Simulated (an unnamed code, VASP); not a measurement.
**Two plane-wave programs on CaSe**

Contents of POSCAR:

```
CaSe
1.0
    3.6347849189      0.0000000000      0.0000000000
    0.0000000000      3.6347849189      0.0000000000
    0.0000000000      0.0000000000      3.6347849189
Ca Se
1 1
Direct
    0.0000000000      0.0000000000      0.0000000000
    0.5000000000      0.5000000000      0.5000000000
```

INCAR.step1

```
SYSTEM = CaSe
PREC     = Accurate       ! precision mode
ENCUT    = 520            ! plane-wave cutoff, eV
EDIFF    = 1E-5           ! SCF threshold, eV
ISMEAR   = 0              ! smearing method
SIGMA    = 0.01           ! smearing width, eV
LREAL    = .False.        ! projectors in reciprocal space
LASPH    = .True.         ! aspherical terms in the spheres
NELM     = 60             ! most SCF steps
ALGO     = Normal         ! electronic algorithm
ISIF     = 2              ! what is computed and relaxed
LWAVE    = .True.         ! write WAVECAR
LCHARG   = .False.        ! write CHGCAR
NBANDS   = 15             ! bands
GGA      = PE             ! functional
```

The input INCAR.step2:

```
SYSTEM = CaSe
PREC     = Accurate       ! precision mode
ENCUT    = 520            ! plane-wave cutoff, eV
EDIFF    = 1E-6           ! SCF threshold, eV
ISMEAR   = 0              ! smearing method
SIGMA    = 0.01           ! smearing width, eV
LREAL    = .False.        ! projectors in reciprocal space
LASPH    = .True.         ! aspherical terms in the spheres
NELM     = 60             ! most SCF steps
ALGO     = Normal         ! electronic algorithm
ISIF     = 2              ! what is computed and relaxed
LWAVE    = .False.        ! write WAVECAR
LCHARG   = .False.        ! write CHGCAR
GGA      = PE             ! functional
LHFCALC  = .True.         ! exact exchange
AEXX     = 0.5            ! exact-exchange fraction
HFSCREEN = 0.5            ! screening, 1/A
PRECFOCK = Normal       
NBANDS   = 15             ! bands
ISTART   = 1
```

KPOINTS

```
Automatic mesh
0
Gamma
  4 4 4
  0 0 0
```

Input for the unnamed code:

```yaml
crystal:
  lattice:
    - [3.6347849189, 0.0, 0.0]
    - [0.0, 3.6347849189, 0.0]
    - [0.0, 0.0, 3.6347849189]
  atoms:
    - { symbol: Ca, position: [0.0, 0.0, 0.0] }
    - { symbol: Se, position: [0.5, 0.5, 0.5] }
kpoints:
  mp_grid: { grid: [4, 4, 4] }
hamiltonian:
  xc: { exchange: pbe, correlation: pbe, exx: { coeff: 0.5, omega: 0.5 } }
scf:
  occupations: { method: fixed }
  n_extra_bands: 4
output:
  forces: true
  stress: true
  eigenvalues: true
```

Alike in both runs: task single point; functional PBE-based screened hybrid with a share of 0.5 of exact exchange and HFSCREEN = 0.5; k mesh 4 × 4 × 4; no spin polarisation.

|  | VASP | unnamed code |
| --- | --- | --- |
| version | VASP 6.6.1 | unnamed code |
| potentials or method | VASP PAW PBE potentials, release 64 (Ca_sv, Se) | plane waves |
| plane-wave cutoff (eV) | 520 | 420 |
| occupations | gaussian, width 0.01 eV | fixed |
| valence electrons in the cell | 16 | 26 |

VASP gave:

```
gap on the k mesh at the Fermi level (eV) : 1.51
pressure (GPa)                            : 0.2
```

**Question.** Estimate the unnamed code's values.

**Answer.** gap on the k mesh at the Fermi level (eV): 1.48; pressure (GPa): 0.3.

VASP's potentials were made for PBE, not for PBE-based screened hybrid. VASP's potentials hold 16 valence electrons a cell and the unnamed code's 26, so a difference there can come from the potentials and not from the codes. The unnamed code's warnings: stress exchange threshold loose, stress scf threshold loose.

The k mesh is coarse, so the values compare programs but aren't converged.

Cost of the runs:

|  | unnamed code | VASP |
| --- | --- | --- |
| wall time | 6.3 s | not given |
| run on | 4 threads | 1 core |
| processor | Arm Neoverse V1 | Intel Xeon Platinum 8559C (Emerald Rapids) |
| launch command | `dft run input.yaml --threads 4 --pin off --max-ram 3686MiB --backend cpu --events-out ev --progress --plain --runs-dir out` | `mpirun -np 1 vasp_std > vasp.out` |

Each time is that of a single run on a shared host, so it is rough. A run may also have computed things that aren't shown. The unnamed code was a development build.
